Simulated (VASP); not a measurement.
# CdSe in VASP: single point with PBE

Aim: the single point of CdSe with PBE.

Everything below comes from runs of VASP 6.6.1. Logs are shortened: lines on timing, memory, paths and dates and some standing lists are left out, and cuts for length are marked.

## Step 1: The cell of the first run

The cell holds a slab with vacuum, 20 atoms: a = 4.384 Å, b = 7.151 Å, c = 30.453 Å, α = 90.00°, β = 90.00°, γ = 90.00°.

## Step 2: Single point, PBE

File INCAR:

```
SYSTEM = CdSe
PREC = Accurate
ENCUT = 400
EDIFF = 1E-6
ISMEAR = 0
SIGMA = 0.03
LREAL = .False.
LASPH = .True.
NELM = 120
ALGO = Normal
ISIF = 2
LWAVE = .False.
LCHARG = .True.
LDIPOL = .True.
IDIPOL = 3
DIPOL = 0.5 0.5 0.500
GGA = PE
LELF = .True.
LVHAR = .True.
LVACPOTAV = .True.
NBANDS = 106
GGA_COMPAT = .False.
NELMDL = -8
```

File KPOINTS:

```
Automatic mesh
0
Gamma
  4 3 1
  0 0 0
```

File POSCAR:

```
CdSe
1.0
    4.3842465741      0.0000000000      0.0000000000
    0.0000000000      7.1511028808      0.0000000000
    0.0000000000      0.0000000000     30.4531313720
Cd Se
10 10
Direct
    0.5000000000     -0.0539425661      0.2501812477
    1.0000000000      0.5191084660      0.2680407883
    1.0000000000      0.0056393594      0.3561631525
    0.5000000000      0.5084637814      0.3952599008
    0.5000000000      0.0053724932      0.4798470879
    1.0000000000      0.5053722659      0.5201516020
    1.0000000000      0.0084638453      0.6047388940
    0.5000000000      0.5056393666      0.6438354558
    0.5000000000      0.0191084765      0.7319579452
    1.0000000000      0.4460575506      0.7498173683
    0.5000000000      0.6074643084      0.2232847625
    1.0000000000      0.1308744510      0.2724868598
    1.0000000000      0.6295386367      0.3531771678
    0.5000000000      0.1323812243      0.3970161149
    0.5000000000      0.6300998623      0.4786236171
    1.0000000000      0.1300996600      0.5213750847
    1.0000000000      0.6323811521      0.6029824963
    0.5000000000      0.1295385901      0.6468214927
    0.5000000000      0.6308746167      0.7275117097
    1.0000000000      0.1074644596      0.7767138909
```

Potentials or basis: VASP PAW PBE potentials, release 64 (Cd, Se).

Run with:

```sh
$ cat potpaw_PBE.64/Cd/POTCAR potpaw_PBE.64/Se/POTCAR > POTCAR
$ mpirun -np 1 vasp_std > vasp.out
```

OUTCAR:

```text
SYSTEM = CdSe
   PREC = Accurate
   ENCUT = 400
   EDIFF = 1E-6
   ISMEAR = 0
   LREAL = .False.
   LASPH = .True.
   NELM = 120
   ISIF = 2
   GGA = PE
   NELMDL = -8

 ion  position               nearest neighbor table
   1  0.500  0.946  0.250-  11 2.56  12 2.65  12 2.65
   2  0.000  0.519  0.268-  11 2.66  11 2.66  13 2.71  12 2.78
   3  0.000  0.006  0.356-  14 2.68  14 2.68  13 2.69  12 2.70
   4  0.500  0.508  0.395-  13 2.68  13 2.68  15 2.68  14 2.69
   5  0.500  0.005  0.480-  14 2.68  16 2.68  16 2.68  15 2.68
   6  0.000  0.505  0.520-  17 2.68  15 2.68  15 2.68  16 2.68
   7  0.000  0.008  0.605-  18 2.68  18 2.68  16 2.68  17 2.69
   8  0.500  0.506  0.644-  17 2.68  17 2.68  18 2.69  19 2.70
   9  0.500  0.019  0.732-  20 2.66  20 2.66  18 2.71  19 2.78
  10  0.000  0.446  0.750-  20 2.56  19 2.65  19 2.65
  11  0.500  0.607  0.223-   1 2.56   2 2.66   2 2.66
  12  0.000  0.131  0.272-   1 2.65   1 2.65   3 2.70   2 2.78
  13  0.000  0.630  0.353-   4 2.68   4 2.68   3 2.69   2 2.71
  14  0.500  0.132  0.397-   3 2.68   3 2.68   5 2.68   4 2.69
  15  0.500  0.630  0.479-   6 2.68   6 2.68   4 2.68   5 2.68
  16  0.000  0.130  0.521-   5 2.68   5 2.68   7 2.68   6 2.68
  17  0.000  0.632  0.603-   8 2.68   8 2.68   6 2.68   7 2.69
  18  0.500  0.130  0.647-   7 2.68   7 2.68   8 2.69   9 2.71
  19  0.500  0.631  0.728-  10 2.65  10 2.65   8 2.70   9 2.78
  20  0.000  0.107  0.777-  10 2.56   9 2.66   9 2.66

  LATTYP: Found a simple orthorhombic cell.
 ALAT       =     4.3842465741
 B/A-ratio  =     1.6310904873
 C/A-ratio  =     6.9460352782

  Lattice vectors:

 A1 = (   4.3842465741,   0.0000000000,   0.0000000000)
 A2 = (   0.0000000000,   7.1511028808,   0.0000000000)
 A3 = (   0.0000000000,   0.0000000000,  30.4531313720)

Analysis of symmetry for initial positions (statically):
=====================================================================
 Subroutine PRICEL returns:
 Original cell was already a primitive cell.

 Routine SETGRP: Setting up the symmetry group for a
 simple orthorhombic supercell.

 Subroutine GETGRP returns: Found  4 space group operations
 (whereof  2 operations were pure point group operations)
 out of a pool of  8 trial point group operations.

The static configuration has the point symmetry C_1h.
 The point group associated with its full space group is C_2v.

Analysis of symmetry for dynamics (positions and initial velocities):
=====================================================================
 Subroutine PRICEL returns:
 Original cell was already a primitive cell.

 Routine SETGRP: Setting up the symmetry group for a
[... 135 lines left out ...]
   NELECT =     180.0000    total number of electrons
   NUPDOWN=      -1.0000    fix difference up-down
   EMIN   =  10.00;   EMAX   =-10.00  energy-range for DOS
   EFERMI =   0.00;   METHOD = LEGACY
   ISMEAR =     0;   SIGMA  =   0.03  broadening in eV -4-tet -1-fermi 0-gaus
   EFERMI_NEDOS =   21; number of points for ismear=-14 and -15
   IALGO  =     38    algorithm
   IMIX   =      4    mixing-type and parameters
     AMIX     =   0.40;   BMIX     =  1.00
     AMIX_MAG =   1.60;   BMIX_MAG =  1.00
  volume/ion in A,a.u.               =      47.74       322.16
  Fermi-wavevector in a.u.,A,eV,Ry     =   0.938712  1.773908 11.989184  0.881180
  Thomas-Fermi vector in A             =   2.065951
   LORBIT       =      0    0 simple, 1 ext, 2 COOP (PROOUT), +10 PAW based schemes
   GGA     = PE    functional components
   LHFCALC =     F    Hartree Fock is set to
   AEXX    =    0.0000 exact exchange contribution
   IVDW    =     0    specifies the selected vdW correction
   LEPSILON=     F    determine dielectric tensor
   LRPA    =     F    only Hartree local field effects (RPA)
 non-spin polarized calculation
 Gauss-broadening in eV      SIGMA  =   0.03
  energy-cutoff  :      400.00
  volume of cell :      954.77
 maximum number of plane-waves:     17390
 NGX is ok and might be reduce to    30
   NGX = 15   NGY = 23   NGZ = 99

 number of electron     179.9999972 magnetization

 dipolmoment           0.000000      0.000000      0.002592 electrons x Angstroem

 Free energy of the ion-electron system (eV)
  ---------------------------------------------------
  ext. energy  EPLUGINS =         0.00000000
  ---------------------------------------------------
  free energy    TOTEN  =       -53.92152761 eV

  energy without entropy =      -53.92152761  energy(sigma->0) =      -53.92152761

 E-fermi :  -1.6502     XC(G=0):  -5.7280

 val. band max:       -1.7945033964   @ k =   0.0000   0.0000   0.0000
 cond. band min:      -0.8791456570   @ k =   0.0000   0.0000   0.0000
 fundamental gap:      0.9153577394
 Fermi energy:        -1.6502277875

 k-point     1 :       0.0000    0.0000    0.0000
  band No.  band energies     occupation
      1     -14.1077      2.00000
      2     -14.0592      2.00000
      3     -13.9793      2.00000
      4     -13.8872      2.00000
      5     -13.8119      2.00000
      6     -13.7720      2.00000
[... 619 lines left out ...]
    101       2.6138      0.00000
    102       2.6203      0.00000
 [bands above 102 left out]

------------------------ aborting loop because EDIFF is reached ----------------------------------------

  FORCE on cell =-STRESS in cart. coord.  units (eV):
  Direction    XX          YY          ZZ          XY          YZ          ZX
  --------------------------------------------------------------------------------------
  -------------------------------------------------------------------------------------
  Total       -1.4079179     -0.4706393     -0.2346960      0.0000000      0.0000000      0.0000000
  in kB       -2.3625879     -0.7897668     -0.3938369      0.0000000      0.0000000      0.0000000
  external PRESSURE =      -1.1820638 kB  Pullay stress =       0.0000000 kB

 VOLUME and BASIS-vectors are now :
 -----------------------------------------------------------------------------
  energy-cutoff  :      400.00
  volume of cell :      954.77
      direct lattice vectors                 reciprocal lattice vectors
     4.384246574  0.000000000  0.000000000     0.228089361  0.000000000  0.000000000
     0.000000000  7.151102881  0.000000000     0.000000000  0.139838570  0.000000000
     0.000000000  0.000000000 30.453131372     0.000000000  0.000000000  0.032837346

 POSITION                                       TOTAL-FORCE (eV/Angst)
 -----------------------------------------------------------------------------------
      2.19212      6.76535      7.61880         0.000000      0.014446      0.005062
      0.00000      3.71220      8.16268         0.000000     -0.045087     -0.017697
      0.00000      0.04033     10.84628         0.000000      0.005503      0.021671
      2.19212      3.63608     12.03690         0.000000      0.018098     -0.013589
      2.19212      0.03842     14.61285         0.000000      0.004783      0.016590
      0.00000      3.61397     15.84025         0.000000      0.004783     -0.016590
[... 12 lines left out ...]
      2.19212      4.51145     22.15501         0.000000      0.014419      0.028310
      0.00000      0.76849     23.65337         0.000000      0.002819      0.053795
 -----------------------------------------------------------------------------------
    total drift:                                0.000000      0.005422      0.296413

  FREE ENERGIE OF THE ION-ELECTRON SYSTEM (eV)
  ---------------------------------------------------
  free  energy   TOTEN  =       -53.9215276125 eV

  energy  without entropy=      -53.9215276125  energy(sigma->0) =      -53.92152761

 vacuum level on the upper side and lower side of the slab         3.884         3.869
```

Run time: 33 min. Hardware: 1 thread of Intel Xeon 8259CL, shared host; peak memory 0.78 GiB.

What came out:

```yaml
Free_energy: -53.9215 eV
Largest_force: 0.054 eV/Å
Band_gap_on_the_k_mesh: 0.92 eV
```

Forces on the atoms (eV/Å):
```
Cd   0.000  0.014  0.005
Cd   0.000 -0.045 -0.018
Cd   0.000  0.006  0.022
Cd   0.000  0.018 -0.014
Cd   0.000  0.005  0.017
Cd   0.000  0.005 -0.017
Cd   0.000  0.018  0.014
Cd   0.000  0.006 -0.022
Cd   0.000 -0.045  0.018
Cd   0.000  0.014 -0.005
Se   0.000  0.003 -0.054
Se   0.000  0.014 -0.028
Se   0.000  0.009  0.025
Se   0.000 -0.023 -0.008
Se   0.000  0.000  0.005
Se   0.000  0.000 -0.005
Se   0.000 -0.023  0.008
Se   0.000  0.009 -0.025
Se   0.000  0.014  0.028
Se   0.000  0.003  0.054
```

Levels at points of the mesh, in eV from the valence-band top:
| k point | band 88 | band 89 | band 90 | band 91 | band 92 | band 93 |
| --- | --- | --- | --- | --- | --- | --- |
| (0.00, 0.00, 0.00) | -0.12 | -0.06 | 0.00 | 0.92 | 1.51 | 2.09 |
| (0.50, 0.00, 0.00) | -0.89 | -0.73 | -0.73 | 3.15 | 3.15 | 3.35 |
